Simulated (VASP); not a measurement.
# SnTeS in VASP: settings compared

Aim: see how the results for SnTeS move with the level of theory and the settings. Levels: LDA, r2SCAN. Tasks: relaxation of cell and atoms.

All numbers are computed with VASP 6.6.1; they aren't measurements. Logs are shortened: lines on timing, memory, paths and dates and some standing lists are left out, and cuts for length are marked.

### 1 The cell of the first run

The cell holds a slab with vacuum, 3 atoms: a = 3.897 Å, b = 3.897 Å, c = 30.149 Å, α = 90.00°, β = 90.00°, γ = 120.00°.

### 2 Relaxation of cell and atoms, LDA

File INCAR:

```
  PREC = Accurate
  ENCUT = 500
  EDIFF = 1E-7
  ISMEAR = -1
  SIGMA = 0.02
  LREAL = F
  LASPH = T
  NELM = 120
  ALGO = Normal
  ISIF = 3
  LWAVE = F
  LCHARG = F
  LDIPOL = T
  IDIPOL = 3
  DIPOL = 0.5 0.5 0.299
  GGA = CA
  IBRION = 2
  NSW = 80
  EDIFFG = -0.005
  GGA_COMPAT = F
  NELMIN = 4
  NELMDL = -8
  LATTICE_CONSTRAINTS = .TRUE. .TRUE. .FALSE.
```

File KPOINTS:

```
regular mesh
0
Gamma
  12 12 1
```

File POSCAR:

```
SnTeS
1.0
    3.8970911940      0.0000000000      0.0000000000
   -1.9485455970      3.3749799749      0.0000000000
    0.0000000000      0.0000000000     30.1487448496
Sn S Te
1 1 1
Direct
    0.0000000000      0.0000000000      0.3036964753
    0.3333333333      0.6666666667      0.3508359060
    0.6666666667      0.3333333333      0.2410272891
```

Potentials or basis: VASP PAW LDA potentials, release 64 (Sn_d, S, Te).

On the command line:

```sh
> cat potpaw_LDA.64/Sn_d/POTCAR potpaw_LDA.64/S/POTCAR potpaw_LDA.64/Te/POTCAR > POTCAR
> mpirun -np 1 vasp_std > vasp.out
```

OUTCAR:

```text
PREC = Accurate
   ENCUT = 500
   EDIFF = 1E-7
   ISMEAR = -1
   LREAL = F
   LASPH = T
   NELM = 120
   ISIF = 3
   GGA = CA
   IBRION = 2
   NSW = 80
   EDIFFG = -0.005
   NELMIN = 4
   NELMDL = -8

 ion  position               nearest neighbor table
   1  0.000  0.000  0.304-   2 2.66   2 2.66   2 2.66   3 2.94   3 2.94   3 2.94
   2  0.333  0.667  0.351-   1 2.66   1 2.66   1 2.66
   3  0.667  0.333  0.241-   1 2.94   1 2.94   1 2.94

  LATTYP: Found a hexagonal cell.
 ALAT       =     3.8970911940
 C/A-ratio  =     7.7362174373

  Lattice vectors:

 A1 = (   3.8970911940,   0.0000000000,   0.0000000000)
 A2 = (  -1.9485455970,   3.3749799749,   0.0000000000)
 A3 = (   0.0000000000,   0.0000000000,  30.1487448496)

Analysis of symmetry for initial positions (statically):
=====================================================================
 Subroutine PRICEL returns:
 Original cell was already a primitive cell.

 Routine SETGRP: Setting up the symmetry group for a
 hexagonal supercell.

 Subroutine GETGRP returns: Found  6 space group operations
 (whereof  6 operations were pure point group operations)
 out of a pool of 24 trial point group operations.

The static configuration has the point symmetry C_3v.

Analysis of symmetry for dynamics (positions and initial velocities):
=====================================================================
 Subroutine PRICEL returns:
 Original cell was already a primitive cell.

 Routine SETGRP: Setting up the symmetry group for a
 hexagonal supercell.

 Subroutine GETGRP returns: Found  6 space group operations
 (whereof  6 operations were pure point group operations)
 out of a pool of 24 trial point group operations.

The dynamic configuration has the point symmetry C_3v.

 Subroutine INISYM returns: Found  6 space group operations
 (whereof  6 operations are pure point group operations),
 and found     1 'primitive' translations

----------------------------------------------------------------------------------------

                                     Primitive cell

  volume of cell :     396.5345

  direct lattice vectors                    reciprocal lattice vectors
     3.897091194  0.000000000  0.000000000     0.256601642  0.148149027  0.000000000
    -1.948545597  3.374979975  0.000000000     0.000000000  0.296298054  0.000000000
[... 93 lines left out ...]
   NUPDOWN=      -1.0000    fix difference up-down
   EMIN   =  10.00;   EMAX   =-10.00  energy-range for DOS
   EFERMI =   0.00;   METHOD = LEGACY
   ISMEAR =    -1;   SIGMA  =   0.02  broadening in eV -4-tet -1-fermi 0-gaus
   EFERMI_NEDOS =   21; number of points for ismear=-14 and -15
   IALGO  =     38    algorithm
   IMIX   =      4    mixing-type and parameters
     AMIX     =   0.40;   BMIX     =  1.00
     AMIX_MAG =   1.60;   BMIX_MAG =  1.00
  volume/ion in A,a.u.               =     132.18       891.98
  Fermi-wavevector in a.u.,A,eV,Ry     =   0.660144  1.247492  5.929292  0.435791
  Thomas-Fermi vector in A             =   1.732500
   LORBIT       =      0    0 simple, 1 ext, 2 COOP (PROOUT), +10 PAW based schemes
   GGA     = CA    functional components
   LHFCALC =     F    Hartree Fock is set to
   AEXX    =    0.0000 exact exchange contribution
   IVDW    =     0    specifies the selected vdW correction
   LEPSILON=     F    determine dielectric tensor
   LRPA    =     F    only Hartree local field effects (RPA)
 conjugate gradient relaxation of ions
 non-spin polarized calculation
  energy-cutoff  :      500.00
  volume of cell :      396.53
 maximum number of plane-waves:     10143
   NGX = 15   NGY = 15   NGZ =109

--------------------------------------- Ionic step        1  -------------------------------------------

 number of electron      26.0000015 magnetization

 Free energy of the ion-electron system (eV)
  ---------------------------------------------------
  ext. energy  EPLUGINS =         0.00000000
  ---------------------------------------------------
  free energy    TOTEN  =       -13.21409499 eV

  energy without entropy =      -13.21286320  energy(sigma->0) =      -13.21347910

------------------------ aborting loop because EDIFF is reached ----------------------------------------

  FORCE on cell =-STRESS in cart. coord.  units (eV):
  Direction    XX          YY          ZZ          XY          YZ          ZX
  --------------------------------------------------------------------------------------
  -------------------------------------------------------------------------------------
  Total       -2.0625082     -2.0625082     -1.3464659      0.0000000     -0.0000000     -0.0000000
  in kB       -8.3334584     -8.3334584     -5.4403261      0.0000000     -0.0000000     -0.0000000
  external PRESSURE =      -7.3690809 kB  Pullay stress =       0.0000000 kB
[... 283 lines left out ...]
--------------------------------------- Ionic step        9  -------------------------------------------

 number of electron      26.0000001 magnetization

 dipolmoment           0.000000      0.000000      0.043445 electrons x Angstroem

 Free energy of the ion-electron system (eV)
  ---------------------------------------------------
  ext. energy  EPLUGINS =         0.00000000
  ---------------------------------------------------
  free energy    TOTEN  =       -13.27472548 eV

  energy without entropy =      -13.27297525  energy(sigma->0) =      -13.27385036

 E-fermi :  -2.8676     XC(G=0):  -2.4300

 val. band max:       -2.8896967116   @ k =   0.1667  -0.0000   0.0000
 cond. band min:      -2.8088088027   @ k =   0.4167   0.0833   0.0000
 fundamental gap:      0.0808879089
 Fermi energy:        -2.8676297420

 k-point     1 :       0.0000    0.0000    0.0000
  band No.  band energies     occupation
      1     -24.7004      2.00000
      2     -24.7004      2.00000
      3     -24.6593      2.00000
      4     -24.6447      2.00000
      5     -24.6447      2.00000
      6     -16.9395      2.00000
[... 359 lines left out ...]
      6     -15.2722      2.00000
[... 9 lines left out ...]
     16       1.4878      0.00000
     17       2.1780      0.00000

------------------------ aborting loop because EDIFF is reached ----------------------------------------

 vacuum level on the upper side and lower side of the slab       (xc-potential included)         0.250        -0.364

  FORCE on cell =-STRESS in cart. coord.  units (eV):
  Direction    XX          YY          ZZ          XY          YZ          ZX
  --------------------------------------------------------------------------------------
  -------------------------------------------------------------------------------------
  Total       -0.0102952     -0.0102952     -0.0194946      0.0000000      0.0000000     -0.0000000
  in kB       -0.0437852     -0.0437852     -0.0829097      0.0000000      0.0000000     -0.0000000
  external PRESSURE =      -0.0568267 kB  Pullay stress =       0.0000000 kB
[... 18 lines left out ...]
  FREE ENERGIE OF THE ION-ELECTRON SYSTEM (eV)
  ---------------------------------------------------
  free  energy   TOTEN  =       -13.2747254762 eV

  energy  without entropy=      -13.2729752535  energy(sigma->0) =      -13.27385036

 reached required accuracy - stopping structural energy minimisation

 vacuum level on the upper side and lower side of the slab         2.676         2.051
```

Wall time 7.5 min (1 thread of AMD EPYC 9R45 (Zen 5), shared host); peak memory 0.42 GiB.

What came out:

| Item | Value |
| --- | --- |
| Free energy | -13.2747 eV |
| Relaxed cell | a = 3.798 Å, b = 3.798 Å, c = 30.149 Å, α = 90.00°, β = 90.00°, γ = 120.00° |
| Space group after relaxing (to 0.1 Å) | P3m1 (No. 156) |
| Energy gained by relaxing | 20.2 meV/atom |
| Ionic steps | 9 |
| Band gap on the k mesh | zero (bands 13 and 14 overlap by 0.64 eV) |

Step by step:
```csv
step,energy change (eV),largest force (eV/Å),pressure (GPa),volume (Å³)
1,0.0000,0.4170,-0.74,396.53
2,-0.0543,0.1596,0.27,370.67
3,-0.0606,0.0065,0.00,376.63
4,-0.0606,0.0099,-0.02,377.03
5,-0.0606,0.0067,-0.02,377.01
6,-0.0606,0.0082,-0.02,376.99
7,-0.0606,0.0073,-0.02,376.96
8,-0.0606,0.0052,-0.01,376.88
9,-0.0606,0.0016,-0.01,376.72
```

Final structure:
```cif
data_structure
_symmetry_space_group_name_H-M 'P 1'
_symmetry_Int_Tables_number 1
_cell_length_a 3.7985
_cell_length_b 3.7985
_cell_length_c 30.1487
_cell_angle_alpha 90.000
_cell_angle_beta 90.000
_cell_angle_gamma 120.000
_cell_volume 376.72
loop_
_atom_site_label
_atom_site_type_symbol
_atom_site_fract_x
_atom_site_fract_y
_atom_site_fract_z
_atom_site_occupancy
Sn1 Sn 0.00000 0.00000 0.30367 1
S1 S 0.33333 0.66667 0.35037 1
Te1 Te 0.66667 0.33333 0.24152 1
```

Caveat: the relaxation moved the vacuum too, so the length across it says nothing of the material; spin-orbit coupling is left out, which moves the levels of the heavy elements.

### 3 Relaxation of cell and atoms, r2SCAN

POSCAR is that of step 2.

File INCAR.step1:

```
SYSTEM = SnTeS
ALGO = Normal
DIPOL = 0.5 0.5 0.299
EDIFF = 1E-5
EDIFFG = -0.005
ENCUT = 550
GGA = PE
GGA_COMPAT = .FALSE.
IBRION = 2
IDIPOL = 3
ISIF = 3
ISMEAR = -1
LASPH = .TRUE.
LATTICE_CONSTRAINTS = .TRUE. .TRUE. .FALSE.
LCHARG = .FALSE.
LDIPOL = .TRUE.
LREAL = .FALSE.
LWAVE = .TRUE.
NELM = 120
NELMDL = -8
NELMIN = 4
NSW = 100
PREC = Accurate
SIGMA = 0.02
```

File INCAR.step2:

```
SYSTEM = SnTeS
ALGO = Normal
DIPOL = 0.5 0.5 0.299
EDIFF = 1E-7
EDIFFG = -0.005
ENCUT = 550
GGA_COMPAT = .FALSE.
IBRION = 2
IDIPOL = 3
ISIF = 3
ISMEAR = -1
ISTART = 1
LASPH = .TRUE.
LATTICE_CONSTRAINTS = .TRUE. .TRUE. .FALSE.
LCHARG = .FALSE.
LDIPOL = .TRUE.
LMIXTAU = .TRUE.
LREAL = .FALSE.
LWAVE = .FALSE.
METAGGA = R2SCAN
NELM = 120
NELMIN = 4
NSW = 80
PREC = Accurate
SIGMA = 0.02
```

File KPOINTS:

```
k-points
0
G
  12 12 1
  0 0 0
```

Potentials or basis: VASP PAW PBE potentials, release 64 (Sn_d, S, Te).

On the command line:

```sh
> cat potpaw_PBE.64/Sn_d/POTCAR potpaw_PBE.64/S/POTCAR potpaw_PBE.64/Te/POTCAR > POTCAR
> cp INCAR.step1 INCAR
> mpirun -np 1 vasp_std > vasp.out
> cp INCAR.step2 INCAR
> mpirun -np 1 vasp_std > vasp.out
```

It took 2 h on 1 thread of AMD EPYC 9R45 (Zen 5), shared host; peak memory 0.72 GiB.

Results (log left out):

* Free energy: -58.7396 eV
* Energy gained by relaxing: 5.2 meV/atom
* Ionic steps: 12
* Largest force after relaxing: 0.005 eV/Å
* Band gap on the k mesh: zero (bands 13 and 14 overlap by 0.10 eV)

Forces on the atoms (eV/Å):
```
Sn   0.000  0.000 -0.005
S    0.000  0.000  0.000
Te   0.000  0.000  0.005
```

Step by step:
```
step  energy change (eV)  largest force (eV/Å)  pressure (GPa)  volume (Å³)
   1              0.0000                0.3441           -0.30       396.53
   2             -0.0086                0.0817            0.06       388.60
   3             -0.0090                0.1294           -0.01       389.97
   4             -0.0110                0.1149           -0.01       391.23
   5             -0.0152                0.0494            0.00       395.03
   6             -0.0090                0.2031            0.04       402.68
   7             -0.0156                0.0207            0.01       396.67
   8             -0.0156                0.0162            0.01       396.36
   9             -0.0156                0.0149            0.01       396.24
  10             -0.0156                0.0146           -0.02       396.80
  11             -0.0156                0.0052            0.00       396.51
  12             -0.0156                0.0049            0.00       396.51
```

Final structure:
```
CELL_PARAMETERS angstrom
3.89699 0.00000 0.00000
-1.94849 3.37489 0.00000
0.00000 0.00000 30.14874
ATOMIC_POSITIONS crystal
Sn 0.00000 0.00000 0.30314
S 0.33333 0.66667 0.34968
Te 0.66667 0.33333 0.24274
```

Levels at points of the mesh, in eV from the Fermi level:
```csv
k point,band 10,band 11,band 12,band 13,band 14,band 15,band 16,band 17
"(0.00, 0.00, 0.00)",-2.10,-1.97,0.05,0.05,0.75,3.32,3.87,3.87
"(0.50, 0.00, 0.00)",-3.36,-3.09,-1.52,-0.84,-0.06,3.63,4.66,5.06
```

Caveat: the relaxation moved the vacuum too, so the length across it says nothing of the material; the PAW data sets were made with another functional, which shifts forces and pressure a little; spin-orbit coupling is left out, which moves the levels of the heavy elements.

The gap in the log of VASP goes by the Fermi energy; the results here count the filled bands.